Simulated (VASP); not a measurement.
Wanted: the native input for a VASP 6.6.1 run.

- Task: single point
- Functional: LDA
- Potentials or basis: VASP PAW LDA potentials, release 64 (Ga_d, Y_sv)
- Cutoff: 520 eV
- k mesh: 2 × 2 × 2
- Occupations: fermi-dirac, width 0.1 eV
- Spin: no spin polarisation
- Dipole correction: no
- Further INCAR settings: LREAL = Auto; ALGO = Normal; EDIFF = 1e-06; NBANDS = 160

The structure of Y7Ga16 (a cell with a defect) lies in POSCAR:

```
Y7Ga16
1.0
    8.3400355600      0.0000000000      0.0000000000
   -4.1700177800      7.2226843800      0.0000000000
    0.0000000000      0.0000000000      8.1303974800
Ga Y
16 7
Direct
    0.1695212934      0.3287795610      0.2267260616
    0.3258777817      0.1609355939      0.3151890183
    0.1690909751      0.3286222788      0.7737057156
    0.3259278105      0.1610013589      0.6860729766
    0.1775658489      0.8405826256      0.2151962440
    0.3335122272      0.6621191995      0.2562656998
    0.1767282768      0.8400225845      0.7844798505
    0.3333976761      0.6620272669      0.7449446371
    0.6753078205      0.3356146929      0.3153430083
    0.8240395613      0.1637269383      0.2159971889
    0.6753689153      0.3356004323      0.6854065885
    0.8234493460      0.1635668870      0.7860375850
    0.6677888345      0.8292659190      0.2565952040
    0.8320348287      0.6600969597      0.2277998099
    0.6676853184      0.8293217154      0.7441574677
    0.8313229081      0.6596791095      0.7742070441
   -0.0063821544     -0.0036566737      0.0004556973
   -0.0247919520     -0.0162075475      0.5005505586
    0.0072285988      0.5032764563      0.0005259275
    0.0264719519      0.5088436385      0.5004073921
    0.5007817102      0.4178735829      0.0005527405
    0.5002935668     -0.0226497506      0.5004995156
    0.5002052916      0.5176392603      0.5004964407
```

One way to write it, as run:

INCAR

```
ALGO = Normal
EDIFF = 1E-6
ENCUT = 520
ISIF = 2
ISMEAR = -1
LASPH = T
LCHARG = F
LREAL = Auto
LWAVE = F
NBANDS = 160
NELM = 100
PREC = Accurate
SIGMA = 0.1
```

KPOINTS

```
k-points
0
Gamma
  2 2 2
```

Potentials or basis: VASP PAW LDA potentials, release 64 (Ga_d, Y_sv).

The run is started by

```sh
$ cat potpaw_LDA.64/Ga_d/POTCAR potpaw_LDA.64/Y_sv/POTCAR > POTCAR
$ mpirun -np 1 vasp_std > vasp.out
```

Results of the run:

```json
{
 "Pressure": "-3.0 GPa",
 "Largest force": "0.957 eV/Å"
}
```

Caveat: the k points lie up to 0.43 Å⁻¹ apart.

It took 13 min on 1 thread of AMD EPYC 9R45 96-Core Processor (Zen 5) (shared host), peak memory 0.62 GiB.
